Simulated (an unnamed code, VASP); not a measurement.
**Two plane-wave programs on Nb**

Contents of INCAR:

```
SYSTEM = Nb
PREC = Accurate
ENCUT = 520
EDIFF = 1E-6
ISMEAR = 1
SIGMA = 0.3
LREAL = .False.
LASPH = .True.
NELM = 60
ALGO = Normal
ISIF = 2
LWAVE = .False.
LCHARG = .False.
NBANDS = 12
```

File KPOINTS:

```
regular mesh
0
Gamma
  14 14 14
  0 0 0
```

POSCAR

```
Nb
1.0
   -1.6231103068      1.6231103068      1.6231103068
    1.6231103068     -1.6231103068      1.6231103068
    1.6231103068      1.6231103068     -1.6231103068
Nb
1
Direct
    0.0000000000      0.0000000000      0.0000000000
```

Input for the unnamed code:

```yaml
crystal:
  lattice:
    - [-1.6231103068, 1.6231103068, 1.6231103068]
    - [1.6231103068, -1.6231103068, 1.6231103068]
    - [1.6231103068, 1.6231103068, -1.6231103068]
  atoms:
    - { symbol: Nb, position: [0.0, 0.0, 0.0] }
hamiltonian:
  xc: lda
  pseudopotentials:
    kind: paw
    paw:
      Nb: "pseudopotentials/Nb.paw"
basis:
  ecutwfc: 420
  fft_grid_basis: typed
kpoints:
  mp_grid: { grid: [14, 14, 14], shift: [0, 0, 0] }
magnetization:
  spin_polarized: false
scf:
  occupations: { method: cold, width: 0.3 }
  lower_state_search: "off"
output:
  stress: true
  write_density: true
  write_potential: true
  elf: true
  volumetric_format: npy
```

Alike in both runs: task single point; functional LDA; k mesh 14 × 14 × 14; no spin polarisation.

```csv
,VASP,unnamed code
version,VASP 6.6.1,unnamed code
potentials or method,"VASP PAW LDA potentials, release 64 (Nb_sv), cutoff 520 eV","plane waves (420 eV) with PAW, scalar-relativistic"
occupations,"methfessel-paxton of order 1, width 0.3 eV","cold, width 0.3 eV"
valence electrons in the cell,13,13
```

```csv
,VASP,unnamed code,unnamed code less VASP
pressure (GPa),0.1,0.1,+0.03
```

LDA's correlation is that of Perdew and Zunger in VASP and of Perdew and Wang (1992) in the unnamed code.

Run times:

|  | unnamed code | VASP |
| --- | --- | --- |
| wall time | 0.75 s | not given |
| run on | 2 threads | 1 core |
| processor | Arm Neoverse V2 | Intel Xeon 6975P-C (Granite Rapids) |
| launch command | `dft run input.yaml --threads 2 --pin off --max-ram 5120MiB --backend cpu --events-out ev --progress --plain --runs-dir out` | `mpirun -np 1 vasp_std > vasp.out` |

Each run was timed once on a shared host, so it is rough. A time includes anything else that the run computed. The unnamed code was a development build. These times show the scale of the cost.
